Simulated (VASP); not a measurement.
# YN (I4mm) in VASP: notebook

The runs below take YN through single point, with PBE.

All numbers are computed with VASP 6.6.1; they aren't measurements. Logs are shortened: lines on timing, memory, paths and dates and some standing lists are left out, and cuts for length are marked.

## 1. The cell of the first run

It takes space group I4mm (No. 107, tetragonal). The conventional cell has a = 3.470 Å, b = 3.470 Å, c = 4.907 Å, α = 90.00°, β = 90.00°, γ = 90.00°. Within 3.2 Å of Y (site symmetry 4mm) lie 6 N at 2.40 to 2.50 Å. N (site symmetry 4mm) has 6 Y at 2.40 to 2.50 Å within 3.2 Å.

## 2. Single point, PBE (atom 2 (N) moved 0.05 Å along z)

Input file INCAR:

```
SYSTEM = YN
ALGO     = Normal         ! electronic algorithm
EDIFF    = 1E-6           ! SCF threshold, eV
ENCUT    = 600            ! plane-wave cutoff, eV
GGA      = PE             ! functional
GGA_COMPAT= .FALSE.      
ISIF     = 2              ! what is computed and relaxed
ISMEAR   = 0              ! smearing method
LASPH    = .TRUE.         ! aspherical terms in the spheres
LCHARG   = .FALSE.        ! write CHGCAR
LREAL    = .FALSE.        ! projectors in reciprocal space
LWAVE    = .FALSE.        ! write WAVECAR
NBANDS   = 15             ! bands
NELM     = 120            ! most SCF steps
PREC     = Accurate       ! precision mode
SIGMA    = 0.05           ! smearing width, eV
```

Input file KPOINTS:

```
k-points
0
G
  12 12 12
  0 0 0
```

Input file POSCAR:

```
YN
1.0
    0.0000000000      2.4534130892      2.4534130892
    2.4534130892      0.0000000000      2.4534130892
    2.4534130892      2.4534130892      0.0000000000
Y N
1 1
Direct
    0.5000000000      0.5000000000      0.5000000000
    0.0101898861      0.0101898861     -0.0101898861
```

Potentials or basis: VASP PAW PBE potentials, release 64 (Y_sv, N).

Launch:

```console
$ cat potpaw_PBE.64/Y_sv/POTCAR potpaw_PBE.64/N/POTCAR > POTCAR
$ mpirun -np 1 vasp_std > vasp.out
```

OUTCAR:

```text
SYSTEM = YN
   EDIFF = 1E-6
   ENCUT = 600
   GGA = PE
   ISIF = 2
   ISMEAR = 0
   LASPH = .TRUE.
   LREAL = .FALSE.
   NELM = 120
   PREC = Accurate

 ion  position               nearest neighbor table
   1  0.500  0.500  0.500-   2 2.40   2 2.45   2 2.45   2 2.45   2 2.45   2 2.50
   2  0.010  0.010  0.990-   1 2.40   1 2.45   1 2.45   1 2.45   1 2.45   1 2.50

  LATTYP: Found a face centered cubic cell.
 ALAT       =     4.9068261784

  Lattice vectors:

 A1 = (   0.0000000000,   2.4534130892,   2.4534130892)
 A2 = (   2.4534130892,   0.0000000000,   2.4534130892)
 A3 = (   2.4534130892,   2.4534130892,   0.0000000000)

Analysis of symmetry for initial positions (statically):
=====================================================================
 Subroutine PRICEL returns:
 Original cell was already a primitive cell.

 Routine SETGRP: Setting up the symmetry group for a
 face centered cubic supercell.

 Subroutine GETGRP returns: Found  8 space group operations
 (whereof  8 operations were pure point group operations)
 out of a pool of 48 trial point group operations.

The static configuration has the point symmetry C_4v.

Analysis of symmetry for dynamics (positions and initial velocities):
=====================================================================
 Subroutine PRICEL returns:
 Original cell was already a primitive cell.

 Routine SETGRP: Setting up the symmetry group for a
 face centered cubic supercell.

 Subroutine GETGRP returns: Found  8 space group operations
 (whereof  8 operations were pure point group operations)
 out of a pool of 48 trial point group operations.

The dynamic configuration has the point symmetry C_4v.

 Subroutine INISYM returns: Found  8 space group operations
 (whereof  8 operations are pure point group operations),
 and found     1 'primitive' translations

----------------------------------------------------------------------------------------

                                     Primitive cell

  volume of cell :      29.5353

  direct lattice vectors                    reciprocal lattice vectors
     0.000000000  2.453413089  2.453413089    -0.203797723  0.203797723  0.203797723
     2.453413089  0.000000000  2.453413089     0.203797723 -0.203797723  0.203797723
     2.453413089  2.453413089  0.000000000     0.203797723  0.203797723 -0.203797723

  length of vectors
     3.469650065  3.469650065  3.469650065     0.352988010  0.352988010  0.352988010

  position of ions in fractional coordinates (direct lattice)
     0.500000000  0.500000000  0.500000000
     0.010189886  0.010189886  0.989810114

  ion indices of the primitive-cell ions
   primitive index   ion index
                 1           1
                 2           2

----------------------------------------------------------------------------------------

 KPOINTS: k-points

Automatic generation of k-mesh.
 Grid dimensions read from file:
 generate k-points for:   12   12   12

 Generating k-lattice:

  Cartesian coordinates                     Fractional coordinates (reciprocal lattice)
    -0.016983144  0.016983144  0.016983144     0.083333333  0.000000000  0.000000000
     0.016983144 -0.016983144  0.016983144     0.000000000  0.083333333  0.000000000
     0.016983144  0.016983144 -0.016983144     0.000000000  0.000000000  0.083333333

  Length of vectors
     0.029415667  0.029415667  0.029415667

  Shift w.r.t. Gamma in fractional coordinates (k-lattice)
     0.000000000  0.000000000  0.000000000

 Subroutine IBZKPT returns following result:
 ===========================================

 Found    163 irreducible k-points:

 Following reciprocal coordinates:
            Coordinates               Weight
  0.000000  0.000000  0.000000      1.000000
  0.083333  0.000000  0.000000      8.000000
  0.166667  0.000000  0.000000      8.000000
  0.250000  0.000000  0.000000      8.000000
  0.333333  0.000000  0.000000      8.000000
  0.416667  0.000000  0.000000      8.000000
[... 16 lines left out ...]
  0.000000 -0.333333  0.083333     16.000000
 -0.250000  0.083333  0.000000      8.000000
 [... further k-points ...]
   k-points           NKPTS =    163   k-points in BZ     NKDIM =    163   number of bands    NBANDS=     15
   number of dos      NEDOS =    301   number of ions     NIONS =      2
   total plane-waves  NPLWV =  21952
   dimension x,y,z NGX =    28 NGY =   28 NGZ =   28
   dimension x,y,z NGXF=    56 NGYF=   56 NGZF=   56
   ions per type =               1   1
   NGX,Y,Z   is equivalent  to a cutoff of  13.42, 13.42, 13.42 a.u.
   NGXF,Y,Z  is equivalent  to a cutoff of  26.83, 26.83, 26.83 a.u.
 SYSTEM =  YN
   PREC   = accura    normal or accurate (medium, high low for compatibility)
   ISTART =      0    job   : 0-new  1-cont  2-samecut
   ICHARG =      2    charge: 1-file 2-atom 10-const
   ISPIN  =      1    spin polarized calculation?
   LNONCOLLINEAR =      F non collinear calculations
   LSORBIT =      F    spin-orbit coupling
   LASPH  =      T    aspherical Exc in radial PAW
   ENCUT  =  600.0 eV  44.10 Ry    6.64 a.u.   6.93  6.93  6.93*2*pi/ulx,y,z
   NELM   =    120;   NELMIN=  2; NELMDL= -5     # of ELM steps
   EDIFF  = 0.1E-05   stopping-criterion for ELM
   LREAL  =      F    real-space projection
   EDIFFG = 0.1E-04   stopping-criterion for IOM
   NSW    =      0    number of steps for IOM
   IBRION =     -1    ionic relax: 0-MD 1-quasi-New 2-CG
   NFREE  =      0    steps in history (QN), initial steepest desc. (CG)
   ISIF   =      2    stress and relaxation
   ISYM   =      2    0-nonsym 1-usesym 2-fastsym
   POTIM  = 0.5000    time-step for ionic-motion
   TEBEG  =    0.0;   TEEND  =   0.0 temperature during run
   PSTRESS=    0.0 pullay stress
   NELECT =      16.0000    total number of electrons
   NUPDOWN=      -1.0000    fix difference up-down
   EMIN   =  10.00;   EMAX   =-10.00  energy-range for DOS
   EFERMI =   0.00;   METHOD = LEGACY
   ISMEAR =     0;   SIGMA  =   0.05  broadening in eV -4-tet -1-fermi 0-gaus
   EFERMI_NEDOS =   21; number of points for ismear=-14 and -15
   IALGO  =     38    algorithm
   IMIX   =      4    mixing-type and parameters
     AMIX     =   0.40;   BMIX     =  1.00
     AMIX_MAG =   1.60;   BMIX_MAG =  1.00
  volume/ion in A,a.u.               =      14.77        99.66
  Fermi-wavevector in a.u.,A,eV,Ry     =   1.334548  2.521930 24.232220  1.781018
  Thomas-Fermi vector in A             =   2.463321
   LORBIT       =      0    0 simple, 1 ext, 2 COOP (PROOUT), +10 PAW based schemes
   GGA     = PE    functional components
   LHFCALC =     F    Hartree Fock is set to
   AEXX    =    0.0000 exact exchange contribution
   IVDW    =     0    specifies the selected vdW correction
   LEPSILON=     F    determine dielectric tensor
   LRPA    =     F    only Hartree local field effects (RPA)
 non-spin polarized calculation
 Gauss-broadening in eV      SIGMA  =   0.05
  energy-cutoff  :      600.00
  volume of cell :       29.54
 maximum number of plane-waves:      1004
   NGX = 13   NGY = 13   NGZ = 13

 number of electron      16.0000001 magnetization

 Free energy of the ion-electron system (eV)
  ---------------------------------------------------
  ext. energy  EPLUGINS =         0.00000000
  ---------------------------------------------------
  free energy    TOTEN  =       -18.22899097 eV

  energy without entropy =      -18.22899067  energy(sigma->0) =      -18.22899082

 E-fermi :   4.1860     XC(G=0): -11.1931

 val. band max:        4.0674648443   @ k =   0.0000   0.0000   0.0000
 cond. band min:       4.2948819289   @ k =   0.5000   0.5000   0.0000
 fundamental gap:      0.2274170846
 Fermi energy:         4.1859541767

 k-point     1 :       0.0000    0.0000    0.0000
  band No.  band energies     occupation
      1     -36.7887      2.00000
      2     -16.4419      2.00000
      3     -16.4415      2.00000
      4     -16.4415      2.00000
      5      -8.8007      2.00000
      6       4.0651      1.99937
      7       4.0651      1.99937
      8       4.0675      1.99920
      9       7.2124      0.00000
     10       7.2360      0.00000
     11       7.2360      0.00000
     12       8.1356      0.00000
     13       9.1641      0.00000
     14       9.1951      0.00000
     15      14.8832      0.00000

 k-point     2 :       0.0833    0.0000    0.0000
  band No.  band energies     occupation
      1     -36.7812      2.00000
      2     -16.5252      2.00000
      3     -16.4470      2.00000
      4     -16.4470      2.00000
      5      -8.6821      2.00000
      6       3.5987      2.00000
      7       3.8289      2.00000
      8       3.8515      2.00000
      9       7.2599      0.00000
     10       7.3992      0.00000
     11       7.3993      0.00000
     12       8.5530      0.00000
     13       9.5191      0.00000
     14       9.5498      0.00000
     15      15.3335      0.00000

 k-point     3 :       0.1667    0.0000    0.0000
  band No.  band energies     occupation
      1     -36.7606      2.00000
      2     -16.7430      2.00000
      3     -16.4621      2.00000
      4     -16.4621      2.00000
      5      -8.3643      2.00000
      6       2.6586      2.00000
      7       3.2989      2.00000
      8       3.3146      2.00000
      9       7.3938      0.00000
     10       7.8487      0.00000
     11       7.8519      0.00000
     12       9.5069      0.00000
     13      10.4136      0.00000
     14      10.4411      0.00000
     15      16.4887      0.00000
[... 343 lines left out ...]
 k-point    23 :       0.0000   -0.3333    0.0833
  band No.  band energies     occupation
      1     -36.6918      2.00000
      2     -17.3301      2.00000
      3     -16.5723      2.00000
      4     -16.4998      2.00000
      5      -7.4223      2.00000
      6       0.6395      2.00000
      7       2.0670      2.00000
      8       2.3381      2.00000
      9       8.3646      0.00000
     10       9.3152      0.00000
     11      10.1226      0.00000
     12      11.2033      0.00000
     13      12.7725      0.00000
     14      13.5736      0.00000
     15      17.7118      0.00000

 k-point    24 :      -0.2500    0.0833    0.0000
  band No.  band energies     occupation
      1     -36.7178      2.00000
      2     -17.1087      2.00000
      3     -16.5544      2.00000
      4     -16.4744      2.00000
      5      -7.7760      2.00000
      6       1.2916      2.00000
      7       2.3922      2.00000
      8       2.8057      2.00000
      9       7.7327      0.00000
     10       8.5079      0.00000
     11       9.5176      0.00000
     12      10.4142      0.00000
     13      11.8985      0.00000
     14      12.5743      0.00000
     15      18.0523      0.00000

 [... further k-points ...]

------------------------ aborting loop because EDIFF is reached ----------------------------------------

  FORCE on cell =-STRESS in cart. coord.  units (eV):
  Direction    XX          YY          ZZ          XY          YZ          ZX
  --------------------------------------------------------------------------------------
  -------------------------------------------------------------------------------------
  Total       -0.0781292     -0.0781292      0.0137839      0.0000000     -0.0000000      0.0000000
  in kB       -4.2382037     -4.2382037      0.7477208      0.0000000     -0.0000000      0.0000000
  external PRESSURE =      -2.5762289 kB  Pullay stress =       0.0000000 kB

 VOLUME and BASIS-vectors are now :
 -----------------------------------------------------------------------------
  energy-cutoff  :      600.00
  volume of cell :       29.54
      direct lattice vectors                 reciprocal lattice vectors
     0.000000000  2.453413089  2.453413089    -0.203797723  0.203797723  0.203797723
     2.453413089  0.000000000  2.453413089     0.203797723 -0.203797723  0.203797723
     2.453413089  2.453413089  0.000000000     0.203797723  0.203797723 -0.203797723

 POSITION                                       TOTAL-FORCE (eV/Angst)
 -----------------------------------------------------------------------------------
      2.45341      2.45341      2.45341         0.000000      0.000000      0.076121
      2.45341      2.45341      0.05000         0.000000      0.000000     -0.076121
 -----------------------------------------------------------------------------------
    total drift:                               -0.000000     -0.000000     -0.000021

  FREE ENERGIE OF THE ION-ELECTRON SYSTEM (eV)
  ---------------------------------------------------
  free  energy   TOTEN  =       -18.2289909671 eV

  energy  without entropy=      -18.2289906712  energy(sigma->0) =      -18.22899082
```

It took 33 s on 1 thread of Intel Xeon 6975P-C (Granite Rapids), shared host; peak memory 0.25 GiB.

Results:

```yaml
Free_energy: -18.2290 eV
Pressure: -0.3 GPa
Largest_force: 0.076 eV/Å
Band_gap_on_the_k_mesh: 0.23 eV (least direct gap 0.61 eV)
```

Forces in eV/Å, atoms in the order of the input:
```
Y    0.000  0.000  0.076
N    0.000  0.000 -0.076
```

Stress tensor (GPa, compression positive):
```
-0.42  0.00  0.00
 0.00 -0.42  0.00
 0.00  0.00  0.07
```

Caveat: the cell differs from its parent crystal (atom 2 (N) moved 0.05 Å along z).

## 3. Single point, PBE (atom 2 (N) moved 0.08 Å along y)

Input file INCAR:

```
SYSTEM = YN
  PREC = Accurate
  ENCUT = 600
  EDIFF = 1E-6
  ISMEAR = 0
  SIGMA = 0.05
  LREAL = .False.
  LASPH = .True.
  NELM = 120
  ALGO = Normal
  ISIF = 2
  LWAVE = .False.
  LCHARG = .True.
  GGA = PE
  LELF = .True.
  LVHAR = .True.
  NBANDS = 15
  GGA_COMPAT = .False.
```

Input file KPOINTS:

```
regular mesh
0
Gamma
  12 12 12
  0 0 0
```

POSCAR: that of step 2 with these lines changed.

```diff
@@ -9,2 +9,2 @@
     0.5000000000      0.5000000000      0.5000000000
-    0.0101898861      0.0101898861     -0.0101898861
+    0.0163038178     -0.0163038178      0.0163038178
```

Potentials or basis: VASP PAW PBE potentials, release 64 (Y_sv, N).

Launch:

```console
$ cat potpaw_PBE.64/Y_sv/POTCAR potpaw_PBE.64/N/POTCAR > POTCAR
$ mpirun -np 1 vasp_std > vasp.out
```

Wall time 34 s (1 thread of Intel Xeon 6975P-C (Granite Rapids), shared host); peak memory 0.25 GiB.

It converged, with:

```yaml
Free_energy: -18.2257 eV
Pressure: -0.1 GPa
Largest_force: 0.148 eV/Å
Band_gap_on_the_k_mesh: 0.26 eV (least direct gap 0.61 eV)
```

Forces in eV/Å, atoms in the order of the input:
```
Y    0.000  0.148  0.000
N    0.000 -0.148  0.000
```

Stress tensor (GPa, compression positive):
```
-0.54  0.00  0.00
 0.00  0.71  0.00
 0.00  0.00 -0.54
```

Levels at points of the mesh, in eV from the valence-band top:
| k point | band 4 | band 5 | band 6 | band 7 | band 8 | band 9 | band 10 | band 11 | band 12 | band 13 |
| --- | --- | --- | --- | --- | --- | --- | --- | --- | --- | --- |
| (0.00, 0.00, 0.00) | -20.48 | -12.84 | -0.01 | -0.01 | 0.00 | 3.17 | 3.23 | 3.23 | 4.09 | 5.13 |
| (0.50, 0.00, 0.00) | -20.56 | -11.13 | -4.00 | -2.17 | -2.16 | 5.67 | 6.29 | 6.37 | 6.76 | 10.02 |
| (0.50, 0.50, 0.00) | -20.79 | -12.40 | -1.48 | -0.59 | -0.36 | 0.50 | 6.85 | 7.13 | 7.87 | 7.87 |
| (0.50, 0.00, 0.50) | -20.79 | -12.39 | -1.46 | -0.36 | -0.36 | 0.26 | 6.83 | 7.11 | 7.87 | 7.87 |

Caveat: the cell differs from its parent crystal (atom 2 (N) moved 0.08 Å along y).
